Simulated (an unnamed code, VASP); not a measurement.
**SnO2 in VASP and in the unnamed code**

Contents of INCAR:

```
  PREC = Accurate
  ENCUT = 520
  EDIFF = 1E-6
  ISMEAR = 0
  SIGMA = 0.05
  LREAL = False
  LASPH = True
  NELM = 80
  ALGO = Normal
  ISIF = 2
  LWAVE = False
  LCHARG = True
  GGA = PE
  LELF = True
  LVHAR = True
  NBANDS = 35
```

File KPOINTS:

```
regular mesh
0
Gamma
  6 6 8
```

File POSCAR:

```
SnO2
1.0
    4.7528685914      0.0000000000      0.0000000000
    0.0000000000      4.7528820433      0.0000000000
    0.0000000000      0.0000000000      3.3407913329
Sn O
2 4
Direct
    0.5000000000      0.5000000000      0.5000000000
    0.0000000000      0.0000000000      0.0000000000
    0.2992491604      0.2993070528      0.0000000000
    0.7992491604      0.2006929472      0.5000000000
    0.2007508396      0.7993070528      0.5000000000
    0.7007508396      0.7006929472      0.0000000000
```

Input for the unnamed code:

```yaml
crystal:
  lattice:
    - [4.7528685914, 0.0, 0.0]
    - [0.0, 4.7528820433, 0.0]
    - [0.0, 0.0, 3.3407913329]
  atoms:
    - { symbol: Sn, position: [0.5, 0.5, 0.5] }
    - { symbol: Sn, position: [0.0, 0.0, 0.0] }
    - { symbol: O, position: [0.2992491604, 0.2993070528, 0.0] }
    - { symbol: O, position: [0.7992491604, 0.2006929472, 0.5] }
    - { symbol: O, position: [0.2007508396, 0.7993070528, 0.5] }
    - { symbol: O, position: [0.7007508396, 0.7006929472, 0.0] }
basis:
  ecutwfc: 520.0
kpoints:
  mp_grid: { grid: [6, 6, 8] }
hamiltonian:
  xc: pbe
  pseudopotentials: { kind: paw, paw: { folder: soft_1 } }
scf:
  occupations: { method: gaussian, width: 0.05 }
output:
  forces: true
  stress: true
  eigenvalues: true
  write_density: true
  write_potential: true
  elf: true
  volumetric_format: npy
```

Alike in both runs: task single point; functional PBE; k mesh 6 × 6 × 8; occupations gaussian, width 0.05 eV; no spin polarisation.

```csv
,VASP,unnamed code
version,VASP 6.6.1,unnamed code
potentials or method,"VASP PAW PBE potentials, release 64 (Sn_d, O)","scalar-relativistic, plane waves, PAW"
plane-wave cutoff (eV),520,520
valence electrons in the cell,52,52
```

The unnamed code gave:

| Item | Value |
| --- | --- |
| gap on the k mesh at the Fermi level (eV) | 0.45 |
| least direct gap on the mesh (eV) | 0.45 |
| pressure (GPa) | -1.3 |
| traceless stress, the component that is largest in VASP (GPa) | -6.73 |
| rms of the force components (eV/Å) | 0.508 |

**Question.** Which values does VASP return?

**Answer.** gap on the k mesh at the Fermi level (eV): 0.43; least direct gap on the mesh (eV): 0.43; pressure (GPa): -0.7; traceless stress, the component that is largest in VASP (GPa): -6.72; rms of the force components (eV/Å): 0.514.

Atom by atom the forces differ by 0.006 eV/Å (rms over components). With one functional, cell and mesh, what is left measures potentials, basis and numerics.

Run times:

- unnamed code: 3.4 s of wall time on 2 threads of an AMD EPYC 9R45 (Zen 5), started by `dft run input.yaml --threads 2 --pin off --max-ram 4096MiB --backend cpu --events-out ev --progress --plain --runs-dir out`.

Each run was timed once on a shared host, so it is rough. A time includes anything else that the run computed. The unnamed code was a development build. These times show the scale of the cost.
